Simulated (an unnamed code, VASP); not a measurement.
**Two plane-wave programs on Zn**

```xyz
1
Lattice="-1.5478 1.5478 1.5478 1.5478 -1.5478 1.5478 1.5478 1.5478 -1.5478" Properties=species:S:1:pos:R:3 pbc="T T T"
Zn    0.0000    0.0000    0.0000
```

Alike in both runs: task single point; functional r2SCANh; k mesh 6 × 6 × 6; occupations fermi-dirac, width 0.05 eV; no spin polarisation.

|  | VASP | unnamed code |
| --- | --- | --- |
| version | VASP 6.6.1 | unnamed code |
| potentials or method | VASP PAW PBE potentials, release 64 (Zn) | unnamed-code PAW |
| plane-wave cutoff (eV) | 520 | 500 |
| valence electrons in the cell | 12 | 12 |

|  | VASP | unnamed code | unnamed code less VASP |
| --- | --- | --- | --- |
| gap on the k mesh at the Fermi level (eV) | none | none | - |
| pressure (GPa) | -0.2 | -0.5 | -0.34 |

VASP's potentials were made for PBE, not for r2SCANh. A gap of «none» marks a metal or a gap that the smearing closes.

The k mesh is coarse, so the values compare programs but aren't converged.

Cost of the runs:

- unnamed code: 6.8 s of wall time on 2 threads of an Intel Xeon at 2.7 GHz, started by `dft run input.yaml --threads 2 --pin off --max-ram 5632MiB --backend cpu --events-out ev --progress --plain --runs-dir out`.

Each time is that of a single run on a shared host, so it is rough. A time includes anything else that the run computed. The unnamed code was a development build.
